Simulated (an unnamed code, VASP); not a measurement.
## Two plane-wave programs on C

```
CELL_PARAMETERS angstrom
0.00000 1.78012 1.78012
1.78012 0.00000 1.78012
1.78012 1.78012 0.00000
ATOMIC_POSITIONS crystal
C 0.00000 0.00000 0.00000
C 0.25000 0.25000 0.25000
```

Alike in both runs: task single point; functional HSE06; k mesh 8 × 8 × 8; no spin polarisation.

```csv
,VASP,unnamed code
version,VASP 6.6.1,unnamed code
potentials or method,"VASP PAW PBE potentials, release 64 (C)","plane waves, PAW"
plane-wave cutoff (eV),520,420
occupations,"gaussian, width 0.01 eV",fixed
valence electrons in the cell,8,8
```

|  | VASP | unnamed code | unnamed code less VASP |
| --- | --- | --- | --- |
| gap on the k mesh at the Fermi level (eV) | 5.29 | 5.30 | +0.009 |
| pressure (GPa) | -4.9 | -5.8 | -0.89 |

The unnamed code's warnings: stress exchange threshold loose, stress scf threshold loose.

Run times:

|  | VASP | unnamed code |
| --- | --- | --- |
| wall time | not given | 15 s |
| run on | 1 core | 2 threads |
| processor | Intel Xeon 6975P-C (Granite Rapids) | AMD EPYC 7R13 (Zen 3) |
| GPUs | none | 1 NVIDIA H100 GPU |
| launch command | `mpirun -np 1 vasp_std > vasp.out` | not recorded |

Each run was timed once on a host shared with other jobs, which can slow it. A run may also have computed things that aren't shown. The unnamed code was a development build.
